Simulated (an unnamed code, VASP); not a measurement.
## TaCuN2 in VASP and in the unnamed code

Contents of INCAR:

```
PREC = Accurate
ENCUT = 520
EDIFF = 1E-8
ISMEAR = -1
SIGMA = 0.05
LREAL = F
LASPH = T
NELM = 100
ALGO = Normal
ISIF = 2
LWAVE = F
LCHARG = F
GGA = PS
LEFG = T
NBANDS = 24
```

The input KPOINTS:

```
Automatic mesh
0
Gamma
  12 12 12
```

The input POSCAR:

```
TaCuN2
1.0
    1.5732102820      0.9082933798      5.8319813379
   -1.5732102820      0.9082933798      5.8319813379
    0.0000000000     -1.8165867596      5.8319813379
Ta Cu N
1 1 2
Direct
    0.5000000000      0.5000000000      0.5000000000
    0.0000000000      0.0000000000      0.0000000000
    0.1190000000      0.1190000000      0.1190000000
    0.8810000000      0.8810000000      0.8810000000
```

Input for the unnamed code:

```yaml
crystal:
  lattice:
    - [1.573210282, 0.9082933798, 5.8319813379]
    - [-1.573210282, 0.9082933798, 5.8319813379]
    - [0.0, -1.8165867596, 5.8319813379]
  atoms:
    - { symbol: Ta, position: [0.5, 0.5, 0.5] }
    - { symbol: Cu, position: [0.0, 0.0, 0.0] }
    - { symbol: "N", position: [0.119, 0.119, 0.119] }
    - { symbol: "N", position: [0.881, 0.881, 0.881] }
kpoints:
  mp_grid: { grid: [12, 12, 12] }
scf:
  occupations: { method: fermi_dirac, width: 0.05 }
hamiltonian:
  xc: pbesol
  pseudopotentials: { kind: all_electron, datasets: crystal }
output:
  forces: true
  stress: true
  eigenvalues: true
  efg: { contact_densities: true }
```

Alike in both runs: task electric field gradients; functional PBEsol; k mesh 12 × 12 × 12; occupations fermi-dirac, width 0.05 eV; no spin polarisation.

|  | VASP | unnamed code |
| --- | --- | --- |
| version | VASP 6.6.1 | unnamed code |
| potentials or method | VASP PAW PBE potentials, release 64 (Ta_pv, Cu, N), cutoff 520 eV | all-electron PAW with datasets made for the crystal, scalar-relativistic |

|  | VASP | unnamed code | unnamed code less VASP |
| --- | --- | --- | --- |
| pressure (GPa) | 16.0 | 14.7 | -1.33 |
| traceless stress, the component that is largest in VASP (GPa) | -14.35 | -14.11 | +0.237 |
| rms of the force components (eV/Å) | 2.563 | 2.519 | -0.0443 |
| size of Vzz on the site where it differs most (V/Å²) | 330.1 | 342.9 | +12.86 |

VASP's potentials were made for PBE, not for PBEsol. Atom by atom the forces differ by 0.044 eV/Å (rms over components). The unnamed code ran all-electron here, and VASP with PAW potentials.

Spin-orbit coupling is off throughout.

How long it took:

- unnamed code: 128 s of wall time on 1 thread of an Arm Neoverse V1, started by `dft run input.yaml --threads 1 --pin off --max-ram 4096MiB --backend cpu --events-out ev --progress --plain --runs-dir out`.

Each run was timed once on a shared host, so it is rough. A run may also have computed things that aren't shown. The unnamed code was a development build. These times show the scale of the cost.
